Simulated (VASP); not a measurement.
WS2, 9 atoms in the cell. The cell holds a slab with vacuum, 9 atoms: a = 3.183 Å, b = 3.183 Å, c = 28.532 Å, α = 90.00°, β = 90.00°, γ = 120.00°. 

- Program: VASP 6.6.1
- Task: relaxation of cell and atoms
- Functional: PBE
- Dispersion: D3(BJ)
- Potentials or basis: VASP PAW PBE potentials, release 64 (W_sv, S)
- Cutoff: 500 eV
- k mesh: 12 × 12 × 1
- Occupations: gaussian, width 0.02 eV
- Spin: no spin polarisation
- Dipole correction: no
- Further INCAR settings: ALGO = Normal; EDIFF = 1e-07; IBRION = 2; EDIFFG = -0.01; NSW = 80; ISIF = 3

Potentials or basis: VASP PAW PBE potentials, release 64 (W_sv, S).

Command:

```bash
$ cat potpaw_PBE.64/W_sv/POTCAR potpaw_PBE.64/S/POTCAR > POTCAR
$ mpirun -np 1 vasp_std > vasp.out
```

Hardware: 1 thread of AMD EPYC 9R45 96-Core Processor (Zen 5), with other jobs on the host.

Task: Estimate the wall time of this run.

Result: Run time: 49 min on 1 thread of AMD EPYC 9R45 96-Core Processor (Zen 5) (shared host), peak memory 0.44 GiB. Counts: scf iterations 376, k points 19, ion steps 28.
